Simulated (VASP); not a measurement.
# In7O (P-3m1) in VASP: notebook, part 2 of 2

VASP 6.6.1. Earlier steps stand in the parts before.

**3. Single point, PBE**

INCAR reads:

```
SYSTEM = In7O
PREC     = Accurate       ! precision mode
ENCUT    = 600            ! plane-wave cutoff, eV
EDIFF    = 1E-6           ! SCF threshold, eV
ISMEAR   = 0              ! smearing method
SIGMA    = 0.1            ! smearing width, eV
LREAL    = .False.        ! projectors in reciprocal space
LASPH    = .True.         ! aspherical terms in the spheres
NELM     = 120            ! most SCF steps
ALGO     = Normal         ! electronic algorithm
ISIF     = 2              ! what is computed and relaxed
LWAVE    = .False.        ! write WAVECAR
LCHARG   = .False.        ! write CHGCAR
GGA      = PE             ! functional
NBANDS   = 58             ! bands
GGA_COMPAT= .False.
```

KPOINTS reads:

```
regular mesh
0
Gamma
  12 12 2
  0 0 0
```

POSCAR reads:

```
In7O
1.0
    3.3500234519      0.0000000000      0.0000000000
   -1.6750117260      2.9012054126      0.0000000000
    0.0000000000      0.0000000000     20.2906522090
In O
7 1
Direct
    0.3333333333      0.6666666667      0.0757449894
    0.6666666667      0.3333333333      0.9242550106
    0.6666666667      0.3333333333      0.6371815134
    0.0000000000      0.0000000000      0.5000000000
    0.3333333333      0.6666666667      0.3628184866
    0.6666666667      0.3333333333      0.2210285705
    0.3333333333      0.6666666667      0.7789714295
    0.0000000000      0.0000000000      0.0000000000
```

Potentials or basis: VASP PAW PBE potentials, release 64 (In_d, O).

Command:

```bash
$ cat potpaw_PBE.64/In_d/POTCAR potpaw_PBE.64/O/POTCAR > POTCAR
$ mpirun -np 1 vasp_std > vasp.out
```

OUTCAR:

```text
SYSTEM = In7O
   PREC = Accurate
   ENCUT = 600
   EDIFF = 1E-6
   ISMEAR = 0
   LREAL = .False.
   LASPH = .True.
   NELM = 120
   ISIF = 2
   GGA = PE

 ion  position               nearest neighbor table
   1  0.333  0.667  0.076-   8 2.47   8 2.47   8 2.47   6 3.53   6 3.53   6 3.53   2 3.63   2 3.63
                             2 3.63
   2  0.667  0.333  0.924-   8 2.47   8 2.47   8 2.47   7 3.53   7 3.53   7 3.53   1 3.63   1 3.63
                             1 3.63
   3  0.667  0.333  0.637-   4 3.39   4 3.39   4 3.39   7 3.47   7 3.47   7 3.47
   4  0.000  0.000  0.500-   3 3.39   5 3.39   3 3.39   5 3.39   3 3.39   5 3.39
   5  0.333  0.667  0.363-   4 3.39   4 3.39   4 3.39   6 3.47   6 3.47   6 3.47
   6  0.667  0.333  0.221-   5 3.47   5 3.47   5 3.47   1 3.53   1 3.53   1 3.53
   7  0.333  0.667  0.779-   3 3.47   3 3.47   3 3.47   2 3.53   2 3.53   2 3.53
   8  0.000  0.000  0.000-   1 2.47   2 2.47   2 2.47   1 2.47   2 2.47   1 2.47

  LATTYP: Found a hexagonal cell.
 ALAT       =     3.3500234519
 C/A-ratio  =     6.0568687056

  Lattice vectors:

 A1 = (   3.3500234519,   0.0000000000,   0.0000000000)
 A2 = (  -1.6750117260,   2.9012054126,   0.0000000000)
 A3 = (   0.0000000000,   0.0000000000,  20.2906522090)

Analysis of symmetry for initial positions (statically):
=====================================================================
 Subroutine PRICEL returns:
 Original cell was already a primitive cell.

 Routine SETGRP: Setting up the symmetry group for a
 hexagonal supercell.

 Subroutine GETGRP returns: Found 12 space group operations
 (whereof 12 operations were pure point group operations)
 out of a pool of 24 trial point group operations.

The static configuration has the point symmetry D_3d.

Analysis of symmetry for dynamics (positions and initial velocities):
=====================================================================
 Subroutine PRICEL returns:
 Original cell was already a primitive cell.

 Routine SETGRP: Setting up the symmetry group for a
 hexagonal supercell.

 Subroutine GETGRP returns: Found 12 space group operations
 (whereof 12 operations were pure point group operations)
 out of a pool of 24 trial point group operations.

The dynamic configuration has the point symmetry D_3d.

 Subroutine INISYM returns: Found 12 space group operations
 (whereof 12 operations are pure point group operations),
 and found     1 'primitive' translations

----------------------------------------------------------------------------------------

                                     Primitive cell

  volume of cell :     197.2070

  direct lattice vectors                    reciprocal lattice vectors
     3.350023452  0.000000000  0.000000000     0.298505373  0.172342157  0.000000000
    -1.675011726  2.901205413  0.000000000     0.000000000  0.344684315  0.000000000
     0.000000000  0.000000000 20.290652209     0.000000000  0.000000000  0.049283778

  length of vectors
     3.350023452  3.350023452 20.290652209     0.344684315  0.344684315  0.049283778

  position of ions in fractional coordinates (direct lattice)
     0.333333333  0.666666667  0.075744989
     0.666666667  0.333333333  0.924255011
     0.666666667  0.333333333  0.637181513
[... 49 lines left out ...]
  0.333333  0.000000  0.000000      6.000000
  0.416667 -0.000000  0.000000      6.000000
[... 16 lines left out ...]
  0.250000 -0.000000  0.500000      6.000000
  0.333333  0.000000  0.500000      6.000000
 [... further k-points ...]
   k-points           NKPTS =     38   k-points in BZ     NKDIM =     38   number of bands    NBANDS=     58
   number of dos      NEDOS =    301   number of ions     NIONS =      8
   total plane-waves  NPLWV = 127008
   dimension x,y,z NGX =    28 NGY =   28 NGZ =  162
   dimension x,y,z NGXF=    56 NGYF=   56 NGZF=  324
   ions per type =               7   1
   NGX,Y,Z   is equivalent  to a cutoff of  13.90, 13.90, 13.27 a.u.
   NGXF,Y,Z  is equivalent  to a cutoff of  27.79, 27.79, 26.55 a.u.
 SYSTEM =  In7O
   PREC   = accura    normal or accurate (medium, high low for compatibility)
   ISTART =      0    job   : 0-new  1-cont  2-samecut
   ICHARG =      2    charge: 1-file 2-atom 10-const
   ISPIN  =      1    spin polarized calculation?
   LNONCOLLINEAR =      F non collinear calculations
   LSORBIT =      F    spin-orbit coupling
   LASPH  =      T    aspherical Exc in radial PAW
   ENCUT  =  600.0 eV  44.10 Ry    6.64 a.u.   6.69  6.69 40.53*2*pi/ulx,y,z
   NELM   =    120;   NELMIN=  2; NELMDL= -5     # of ELM steps
   EDIFF  = 0.1E-05   stopping-criterion for ELM
   LREAL  =      F    real-space projection
   EDIFFG = 0.1E-04   stopping-criterion for IOM
   NSW    =      0    number of steps for IOM
   IBRION =     -1    ionic relax: 0-MD 1-quasi-New 2-CG
   NFREE  =      0    steps in history (QN), initial steepest desc. (CG)
   ISIF   =      2    stress and relaxation
   ISYM   =      2    0-nonsym 1-usesym 2-fastsym
   POTIM  = 0.5000    time-step for ionic-motion
   TEBEG  =    0.0;   TEEND  =   0.0 temperature during run
   PSTRESS=    0.0 pullay stress
   NELECT =      97.0000    total number of electrons
   NUPDOWN=      -1.0000    fix difference up-down
   EMIN   =  10.00;   EMAX   =-10.00  energy-range for DOS
   EFERMI =   0.00;   METHOD = LEGACY
   ISMEAR =     0;   SIGMA  =   0.10  broadening in eV -4-tet -1-fermi 0-gaus
   EFERMI_NEDOS =   21; number of points for ismear=-14 and -15
   IALGO  =     38    algorithm
   IMIX   =      4    mixing-type and parameters
     AMIX     =   0.40;   BMIX     =  1.00
     AMIX_MAG =   1.60;   BMIX_MAG =  1.00
  volume/ion in A,a.u.               =      24.65       166.35
  Fermi-wavevector in a.u.,A,eV,Ry     =   1.292284  2.442063 22.721701  1.669998
  Thomas-Fermi vector in A             =   2.424001
   LORBIT       =      0    0 simple, 1 ext, 2 COOP (PROOUT), +10 PAW based schemes
   GGA     = PE    functional components
   LHFCALC =     F    Hartree Fock is set to
   AEXX    =    0.0000 exact exchange contribution
   IVDW    =     0    specifies the selected vdW correction
   LEPSILON=     F    determine dielectric tensor
   LRPA    =     F    only Hartree local field effects (RPA)
 non-spin polarized calculation
 Gauss-broadening in eV      SIGMA  =   0.10
  energy-cutoff  :      600.00
  volume of cell :      197.21
 maximum number of plane-waves:      6646
 NGX is ok and might be reduce to    28
   NGX = 13   NGY = 13   NGZ = 81

 number of electron      96.9999995 magnetization

 Free energy of the ion-electron system (eV)
  ---------------------------------------------------
  ext. energy  EPLUGINS =         0.00000000
  ---------------------------------------------------
  free energy    TOTEN  =       -24.82527598 eV

  energy without entropy =      -24.81339676  energy(sigma->0) =      -24.81933637

 E-fermi :   6.9857     XC(G=0): -10.1202

 val. band max:        6.9741845720   @ k =   0.3333   0.2500   0.0000
 cond. band min:       6.9918819448   @ k =   0.2500   0.2500   0.0000
 fundamental gap:      0.0176973728
 Fermi energy:         6.9857081448

 k-point     1 :       0.0000    0.0000    0.0000
  band No.  band energies     occupation
      1     -11.7154      2.00000
      2      -7.6339      2.00000
      3      -7.6330      2.00000
      4      -7.6262      2.00000
      5      -7.6245      2.00000
      6      -7.6233      2.00000
[... 1453 lines left out ...]
     57      11.9740      0.00000
     58      12.2301      0.00000

 [... further k-points ...]

------------------------ aborting loop because EDIFF is reached ----------------------------------------

  FORCE on cell =-STRESS in cart. coord.  units (eV):
  Direction    XX          YY          ZZ          XY          YZ          ZX
  --------------------------------------------------------------------------------------
  -------------------------------------------------------------------------------------
  Total        0.0155269      0.0155269      0.0334347     -0.0000000      0.0000000     -0.0000000
  in kB        0.1261456      0.1261456      0.2716351     -0.0000000      0.0000000     -0.0000000
  external PRESSURE =       0.1746421 kB  Pullay stress =       0.0000000 kB

 VOLUME and BASIS-vectors are now :
 -----------------------------------------------------------------------------
  energy-cutoff  :      600.00
  volume of cell :      197.21
      direct lattice vectors                 reciprocal lattice vectors
     3.350023452  0.000000000  0.000000000     0.298505373  0.172342157  0.000000000
    -1.675011726  2.901205413  0.000000000     0.000000000  0.344684315  0.000000000
     0.000000000  0.000000000 20.290652209     0.000000000  0.000000000  0.049283778

 POSITION                                       TOTAL-FORCE (eV/Angst)
 -----------------------------------------------------------------------------------
     -0.00000      1.93414      1.53692         0.000000     -0.000000      0.018172
      1.67501      0.96707     18.75374        -0.000000      0.000000     -0.018172
      1.67501      0.96707     12.92883         0.000000     -0.000000      0.000062
      0.00000      0.00000     10.14533         0.000000      0.000000      0.000000
     -0.00000      1.93414      7.36182        -0.000000      0.000000     -0.000062
      1.67501      0.96707      4.48481         0.000000     -0.000000     -0.000287
     -0.00000      1.93414     15.80584        -0.000000      0.000000      0.000287
      0.00000      0.00000      0.00000         0.000000      0.000000      0.000000
 -----------------------------------------------------------------------------------
    total drift:                                0.000000      0.000000      0.000000

  FREE ENERGIE OF THE ION-ELECTRON SYSTEM (eV)
  ---------------------------------------------------
  free  energy   TOTEN  =       -24.8252759812 eV

  energy  without entropy=      -24.8133967598  energy(sigma->0) =      -24.81933637
```

It took 6.2 min on 1 thread of AMD EPYC 9R45 (Zen 5), shared host; peak memory 0.56 GiB.

What came out:

| Item | Value |
| --- | --- |
| Free energy | -24.8253 eV |
| Pressure | 0.0 GPa |
| Largest force | 0.018 eV/Å |

Forces in eV/Å, atoms in the order of the input:
```
In   0.000  0.000  0.018
In   0.000  0.000 -0.018
In   0.000  0.000  0.000
In   0.000  0.000  0.000
In   0.000  0.000  0.000
In   0.000  0.000  0.000
In   0.000  0.000  0.000
O    0.000  0.000  0.000
```

Caveat: spin-orbit coupling is left out, which moves the levels of the heavy elements; an odd number of electrons without spin polarisation forces a metal; a magnetic or distorted state may lie lower.
